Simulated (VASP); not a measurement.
# Ti7SiO15 (a cell with a defect) (vacancy hop of O beside Si) in VASP: a series of runs

Ti7SiO15 (a cell with a defect) (vacancy hop of O beside Si) is run at these levels: PBE; tasks: single point.

All numbers are computed with VASP 6.6.1; they aren't measurements. Logs are shortened: lines on timing, memory, paths and dates and some standing lists are left out, and cuts for length are marked.

## Step 1: The cell of the first run

The cell holds a defect, 23 atoms: a = 6.567 Å, b = 6.567 Å, c = 5.927 Å, α = 90.00°, β = 90.00°, γ = 90.00°.

## Step 2: Single point, PBE

INCAR

```
PREC     = Accurate       # precision mode
ENCUT    = 520            # plane-wave cutoff, eV
EDIFF    = 1E-6           # SCF threshold, eV
ISMEAR   = -1             # smearing method
SIGMA    = 0.01           # smearing width, eV
LREAL    = False          # projectors in reciprocal space
LASPH    = True           # aspherical terms in the spheres
NELM     = 120            # most SCF steps
ALGO     = Normal         # electronic algorithm
ISIF     = 2              # what is computed and relaxed
LWAVE    = False          # write WAVECAR
LCHARG   = False          # write CHGCAR
GGA      = PE             # functional
NBANDS   = 106            # bands
GGA_COMPAT= False
```

KPOINTS

```
regular mesh
0
Gamma
  1 1 1
```

POSCAR

```
Ti7SiO15
1.0
    4.6435389800      4.6435389800      0.0000000000
   -4.6435389800      4.6435389800      0.0000000000
    0.0000000000      0.0000000000      5.9273749100
Ti Si O
7 1 15
Direct
    0.0107841240      0.5058076416      0.0419651201
    0.4996164585     -0.0216357611      0.0022856661
   -0.0020676040      0.0029212633      0.2834573526
    0.0066857412      0.5020030003      0.5405095930
    0.4910136449     -0.0186217883      0.5137034600
   -0.0073087574      0.0070425811      0.7831272816
    0.5028461073      0.4900929032      0.7633456747
    0.5483271511      0.4917343237      0.2935269030
    0.1857366771      0.5064989247      0.2590915917
    0.7034918871     -0.0031615972      0.2095868776
   -0.0038628942      0.2135818186     -0.0205225757
   -0.0044234581      0.7995478268     -0.0227495311
    0.4947757540      0.3949826862      0.0455759934
    0.2938978236     -0.0043667126      0.2117193562
    0.7999651809      0.5080621720      0.2571590330
    0.2054817466      0.5111602401      0.7503974470
    0.6941831465      0.0058355276      0.7250270255
   -0.0007669797      0.2079895322      0.4855204949
    0.5022117850      0.6982883129      0.4487369266
    0.0004890666      0.8031708178      0.4861845326
    0.5051226037      0.3079518673      0.4835501455
    0.2962080228      0.0063530209      0.7278652128
    0.7863634861      0.5112562875      0.7258538671
```

Potentials or basis: VASP PAW PBE potentials, release 64 (Ti_sv, Si, O).

The run is started by

```
cat potpaw_PBE.64/Ti_sv/POTCAR potpaw_PBE.64/Si/POTCAR potpaw_PBE.64/O/POTCAR > POTCAR
mpirun -np 1 vasp_gam > vasp.out
```

OUTCAR:

```text
PREC = Accurate
   ENCUT = 520
   EDIFF = 1E-6
   ISMEAR = -1
   LREAL = False
   LASPH = True
   NELM = 120
   ISIF = 2
   GGA = PE

 ion  position               nearest neighbor table
   1  0.011  0.506  0.042-   9 1.73  15 1.88  11 1.96  12 1.97  16 2.15  23 2.38
   2  0.500  0.978  0.002-  10 1.82  14 1.84  17 2.09  22 2.11   5 2.90
   3  0.998  0.003  0.283-  20 1.78  18 1.80  10 1.98  14 1.99  12 2.25  11 2.27
   4  0.007  0.502  0.541-  16 1.80  23 1.82  18 1.96  20 2.00   9 2.04  15 2.16
   5  0.491  0.981  0.514-  22 1.81  17 1.84  19 1.90  21 2.15  14 2.21  10 2.28   2 2.90
   6  0.993  0.007  0.783-  12 1.78  11 1.79  17 1.99  22 2.02  18 2.20  20 2.21
   7  0.503  0.490  0.763-  13 1.79  23 1.88  16 1.96  21 2.04  19 2.31   8 2.80
   8  0.548  0.492  0.294-  13 1.64  19 1.67  15 1.67  21 1.68   9 2.39   7 2.80
   9  0.186  0.506  0.259-   1 1.73   4 2.04   8 2.39
  10  0.703  0.997  0.210-   2 1.82   3 1.98   5 2.28
  11  0.996  0.214  0.979-   6 1.79   1 1.96   3 2.27
  12  0.996  0.800  0.977-   6 1.78   1 1.97   3 2.25
  13  0.495  0.395  0.046-   8 1.64   7 1.79
  14  0.294  0.996  0.212-   2 1.84   3 1.99   5 2.21
  15  0.800  0.508  0.257-   8 1.67   1 1.88   4 2.16
  16  0.205  0.511  0.750-   4 1.80   7 1.96   1 2.15
  17  0.694  0.006  0.725-   5 1.84   6 1.99   2 2.09
  18  0.999  0.208  0.486-   3 1.80   4 1.96   6 2.20
  19  0.502  0.698  0.449-   8 1.67   5 1.90   7 2.31
  20  0.000  0.803  0.486-   3 1.78   4 2.00   6 2.21
  21  0.505  0.308  0.484-   8 1.68   7 2.04   5 2.15
  22  0.296  0.006  0.728-   5 1.81   6 2.02   2 2.11
  23  0.786  0.511  0.726-   4 1.82   7 1.88   1 2.38

  LATTYP: Found a simple tetragonal cell.
 ALAT       =     6.5669558029
 C/A-ratio  =     0.9026061828

  Lattice vectors:

 A1 = (   4.6435389800,   4.6435389800,   0.0000000000)
 A2 = (  -4.6435389800,   4.6435389800,   0.0000000000)
 A3 = (   0.0000000000,   0.0000000000,   5.9273749100)

Analysis of symmetry for initial positions (statically):
=====================================================================
 Subroutine PRICEL returns:
 Original cell was already a primitive cell.

 Routine SETGRP: Setting up the symmetry group for a
 simple tetragonal supercell.

 Subroutine GETGRP returns: Found  1 space group operations
 (whereof  1 operations were pure point group operations)
 out of a pool of 16 trial point group operations.

The static configuration has the point symmetry C_1 .

Analysis of symmetry for dynamics (positions and initial velocities):
=====================================================================
[... 129 lines left out ...]
   LREAL  =      F    real-space projection
   EDIFFG = 0.1E-04   stopping-criterion for IOM
   NSW    =      0    number of steps for IOM
   IBRION =     -1    ionic relax: 0-MD 1-quasi-New 2-CG
   NFREE  =      0    steps in history (QN), initial steepest desc. (CG)
   ISIF   =      2    stress and relaxation
   ISYM   =      2    0-nonsym 1-usesym 2-fastsym
   POTIM  = 0.5000    time-step for ionic-motion
   TEBEG  =    0.0;   TEEND  =   0.0 temperature during run
   PSTRESS=    0.0 pullay stress
   NELECT =     178.0000    total number of electrons
   NUPDOWN=      -1.0000    fix difference up-down
   EMIN   =  10.00;   EMAX   =-10.00  energy-range for DOS
   EFERMI =   0.00;   METHOD = LEGACY
   ISMEAR =    -1;   SIGMA  =   0.01  broadening in eV -4-tet -1-fermi 0-gaus
   EFERMI_NEDOS =   21; number of points for ismear=-14 and -15
   IALGO  =     38    algorithm
   IMIX   =      4    mixing-type and parameters
     AMIX     =   0.40;   BMIX     =  1.00
     AMIX_MAG =   1.60;   BMIX_MAG =  1.00
  volume/ion in A,a.u.               =      11.11        75.00
  Fermi-wavevector in a.u.,A,eV,Ry     =   1.451058  2.742101 28.647992  2.105568
  Thomas-Fermi vector in A             =   2.568598
   LORBIT       =      0    0 simple, 1 ext, 2 COOP (PROOUT), +10 PAW based schemes
   GGA     = PE    functional components
[... 5 lines left out ...]
 non-spin polarized calculation
  energy-cutoff  :      520.00
  volume of cell :      255.62
 maximum number of plane-waves:      3432
 NGX is ok and might be reduce to    50
   NGX = 25   NGY = 25   NGZ = 23

 number of electron     177.9999991 magnetization

 Free energy of the ion-electron system (eV)
  ---------------------------------------------------
  ext. energy  EPLUGINS =         0.00000000
  ---------------------------------------------------
  free energy    TOTEN  =      -199.24522843 eV

  energy without entropy =     -199.24522843  energy(sigma->0) =     -199.24522843

 E-fermi :   6.3400     XC(G=0): -10.9830

 val. band max:        6.0418126122   @ k =   0.0000   0.0000   0.0000
 cond. band min:       6.7408971042   @ k =   0.0000   0.0000   0.0000
 fundamental gap:      0.6990844920
 Fermi energy:         6.3400269372

 k-point     1 :       0.0000    0.0000    0.0000
  band No.  band energies     occupation
      1     -52.6185      2.00000
      2     -52.3695      2.00000
      3     -52.2207      2.00000
      4     -52.1976      2.00000
      5     -52.1588      2.00000
      6     -51.9603      2.00000
[... 93 lines left out ...]
    100       7.7608      0.00000
    101       7.8153      0.00000
 [bands above 101 left out]

------------------------ aborting loop because EDIFF is reached ----------------------------------------

  FORCE on cell =-STRESS in cart. coord.  units (eV):
  Direction    XX          YY          ZZ          XY          YZ          ZX
  --------------------------------------------------------------------------------------
  -------------------------------------------------------------------------------------
  Total        4.5690272      4.6352407     11.3494734      3.0390597      0.7773594      2.3256418
  in kB       28.6380696     29.0530874     71.1370267     19.0484320      4.8723881     14.5768210
  external PRESSURE =      42.9427279 kB  Pullay stress =       0.0000000 kB

 VOLUME and BASIS-vectors are now :
 -----------------------------------------------------------------------------
  energy-cutoff  :      520.00
  volume of cell :      255.62
      direct lattice vectors                 reciprocal lattice vectors
     4.643538980  4.643538980  0.000000000     0.107676495  0.107676495  0.000000000
    -4.643538980  4.643538980  0.000000000    -0.107676495  0.107676495  0.000000000
     0.000000000  0.000000000  5.927374910     0.000000000  0.000000000  0.168708748

 POSITION                                       TOTAL-FORCE (eV/Angst)
 -----------------------------------------------------------------------------------
     -2.29866      2.39881      0.24874        -0.099149     -0.029498     -0.122922
     -2.22308      6.86306      0.01355         0.074735     -0.055523     -0.048770
      4.62037      4.64750      1.68016        -0.039317      0.032012     -0.120064
     -2.30003      2.36212      3.20380        -0.041133      0.005046     -0.068060
     -2.27703      6.83711      3.04491         0.018118     -0.030196     -0.088039
      4.57690      4.64230      4.64189        -0.037588      0.047158     -0.104291
[... 15 lines left out ...]
      1.34595      1.40495      4.31433        -0.063081      0.009044      0.056688
      1.27747      6.02555      4.30241        -0.057874      0.055139      0.063752
 -----------------------------------------------------------------------------------
    total drift:                                0.000206      0.000202      0.000809

  FREE ENERGIE OF THE ION-ELECTRON SYSTEM (eV)
  ---------------------------------------------------
  free  energy   TOTEN  =      -199.2452284277 eV

  energy  without entropy=     -199.2452284277  energy(sigma->0) =     -199.24522843
```

OSZICAR:

```text
N       E                     dE             d eps       ncg     rms          rms(c)
DAV:   1     0.345222303923E+04    0.34522E+04   -0.99082E+04   212   0.207E+03
DAV:   2     0.636898668818E+03   -0.28153E+04   -0.27015E+04   220   0.655E+02
DAV:   3    -0.153501477076E+03   -0.79040E+03   -0.75517E+03   268   0.284E+02
DAV:   4    -0.250674251458E+03   -0.97173E+02   -0.96339E+02   288   0.105E+02
DAV:   5    -0.257365742482E+03   -0.66915E+01   -0.66765E+01   320   0.244E+01    0.607E+01
DAV:   6    -0.202080071812E+03    0.55286E+02   -0.40820E+02   302   0.100E+02    0.262E+01
DAV:   7    -0.200310528164E+03    0.17695E+01   -0.87403E+01   312   0.408E+01    0.162E+01
DAV:   8    -0.199379750976E+03    0.93078E+00   -0.10489E+01   312   0.162E+01    0.825E+00
DAV:   9    -0.199540635832E+03   -0.16088E+00   -0.55864E+00   312   0.109E+01    0.574E+00
DAV:  10    -0.199232843396E+03    0.30779E+00   -0.28687E+00   304   0.775E+00    0.178E+00
DAV:  11    -0.199242562835E+03   -0.97194E-02   -0.21247E-01   304   0.258E+00    0.657E-01
DAV:  12    -0.199244689110E+03   -0.21263E-02   -0.37326E-02   304   0.105E+00    0.318E-01
DAV:  13    -0.199244967685E+03   -0.27858E-03   -0.77136E-03   312   0.504E-01    0.155E-01
DAV:  14    -0.199245264649E+03   -0.29696E-03   -0.19951E-03   320   0.233E-01    0.965E-02
DAV:  15    -0.199245212921E+03    0.51728E-04   -0.57557E-04   328   0.123E-01    0.372E-02
DAV:  16    -0.199245228972E+03   -0.16051E-04   -0.15377E-04   296   0.545E-02    0.181E-02
DAV:  17    -0.199245227935E+03    0.10373E-05   -0.32747E-05   320   0.295E-02    0.958E-03
DAV:  18    -0.199245228428E+03   -0.49292E-06   -0.99116E-06   280   0.142E-02
   1 F= -.19924523E+03 E0= -.19924523E+03  d E =-.689872E-13
```

stdout:

```text
POSCAR found type information on POSCAR TiSiO
 POSCAR found :  3 types and      23 ions
 scaLAPACK will be used
 -----------------------------------------------------------------------------
|                                                                             |
|                                                                             |
|     You have a (more or less) 'large supercell' and for larger cells it     |
|     might be more efficient to use real-space projection operators.         |
|     Therefore, try LREAL= Auto in the INCAR file.                           |
|     Mind: For very accurate calculation, you might also keep the            |
|     reciprocal projection scheme (i.e. LREAL=.FALSE.).                      |
|                                                                             |
 -----------------------------------------------------------------------------

 LDA part: xc-table for (Slater+PW92), standard interpolation
 POSCAR, INCAR and KPOINTS ok, starting setup
 FFT: planning ... GRIDC
 FFT: planning ... GRID_SOFT
 FFT: planning ... GRID
 WAVECAR not read
 entering main loop
```

Wall time 32 s (1 thread of AMD EPYC 9R45 (Zen 5), shared host); peak memory 0.28 GiB.

What came out:

```yaml
Free_energy: -199.2452 eV
Pressure: 4.3 GPa
Largest_force: 0.583 eV/Å
Band_gap_on_the_k_mesh: 0.70 eV
```

Forces on the atoms (eV/Å):
```
Ti  -0.099 -0.029 -0.123
Ti   0.075 -0.056 -0.049
Ti  -0.039  0.032 -0.120
Ti  -0.041  0.005 -0.068
Ti   0.018 -0.030 -0.088
Ti  -0.038  0.047 -0.104
Ti  -0.006  0.000 -0.042
Si  -0.022 -0.046 -0.078
O    0.076  0.153  0.090
O    0.021  0.020  0.061
O   -0.063  0.073  0.078
O    0.003  0.002  0.066
O    0.424 -0.401 -0.010
O   -0.014 -0.024  0.053
O   -0.068  0.024 -0.010
O   -0.037  0.080  0.056
O    0.010  0.079  0.059
O   -0.066  0.062  0.051
O   -0.015 -0.026 -0.092
O    0.018 -0.011  0.070
O   -0.016 -0.019  0.080
O   -0.063  0.009  0.057
O   -0.058  0.055  0.064
```

Stress tensor (GPa, compression positive):
```
2.86 1.90 1.46
1.90 2.91 0.49
1.46 0.49 7.11
```

Levels at points of the mesh, in eV from the valence-band top:
| k point | band 86 | band 87 | band 88 | band 89 | band 90 | band 91 | band 92 | band 93 |
| --- | --- | --- | --- | --- | --- | --- | --- | --- |
| (0.00, 0.00, 0.00) | -2.56 | -2.39 | -2.10 | 0.00 | 0.70 | 0.93 | 0.94 | 1.22 |

Caveat: the k points lie up to 1.06 Å⁻¹ apart.

[end of part 1 of 2]
